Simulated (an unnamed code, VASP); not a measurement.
One calculation of Rb, two programs

```xyz
1
Lattice="-2.8692 2.9512 2.7308 2.9512 -2.8692 2.7308 2.9579 2.9579 -2.6422" Properties=species:S:1:pos:R:3 pbc="T T T"
Rb    0.0000    0.0000    0.0000
```

Change from the starting cell: equal xy, yz and zx shear strains of +3 %, PAW files.

Alike in both runs: task electric field gradients; functional r2SCAN; k mesh 10 × 10 × 10; occupations fermi-dirac, width 0.08 eV; no spin polarisation.

```csv
,VASP,unnamed code
version,VASP 6.6.1,unnamed code
potentials or method,"VASP PAW PBE potentials, release 64 (Rb_sv)","PAW with the unnamed code's default frozen-core files, scalar-relativistic"
plane-wave cutoff (eV),520,500
valence electrons in the cell,9,9
```

```csv
,VASP,unnamed code,unnamed code less VASP
pressure (GPa),0.0,0.0,0.00
"traceless stress, the component that is largest in VASP (GPa)",-0.06,-0.06,0.000
size of Vzz on the site where it differs most (V/Å²),2.2,2.6,+0.33
```

VASP's potentials were made for PBE, not for r2SCAN.
